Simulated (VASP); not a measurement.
Here is a VASP 6.6.1 calculation.

The input INCAR:

```
  PREC = Accurate
  ENCUT = 600
  EDIFF = 1E-6
  ISMEAR = 0
  SIGMA = 0.01
  LREAL = False
  LASPH = True
  NELM = 120
  ALGO = Normal
  ISIF = 2
  LWAVE = False
  LCHARG = False
  GGA = PE
  NBANDS = 16
  GGA_COMPAT = False
```

Contents of KPOINTS:

```
Automatic mesh
0
Gamma
  12 12 6
```

POSCAR

```
BN
1.0
    2.5540675913      0.0000000000      0.0000000000
   -1.2770337957      2.2118874171      0.0000000000
    0.0000000000      0.0000000000      4.2238942781
B N
2 2
Direct
    0.3333333333      0.6666666667     -0.0473286449
    0.6666666667      0.3333333333      0.4526713551
    0.3333333333      0.6666666667      0.4213286449
    0.6666666667      0.3333333333      0.9213286449
```

Potentials or basis: VASP PAW PBE potentials, release 64 (B, N).

Command:

```sh
$ cat potpaw_PBE.64/B/POTCAR potpaw_PBE.64/N/POTCAR > POTCAR
$ mpirun -np 1 vasp_std > vasp.out
```

(1) What does it give for the pressure?

(2) What does it give for the largest force?

(3) Estimate the band gap on the k mesh.

## Answers

(1) 23.0 GPa.

(2) 1.703 eV/Å.

(3) 3.40 eV (least direct gap 5.49 eV).

Caveat: the cell differs from its parent crystal (atoms moved along the polar distortion); the stress differs along the axes, from 4 to 61 GPa; forces of over 1 eV/Å act on the atoms, so gaps and moduli don't describe the material at rest.

Timing: the PBE single point behind this (4 atoms in its input) took 34 s of wall time on one MPI rank of Intel Xeon (Emerald Rapids). The host was shared with other jobs.
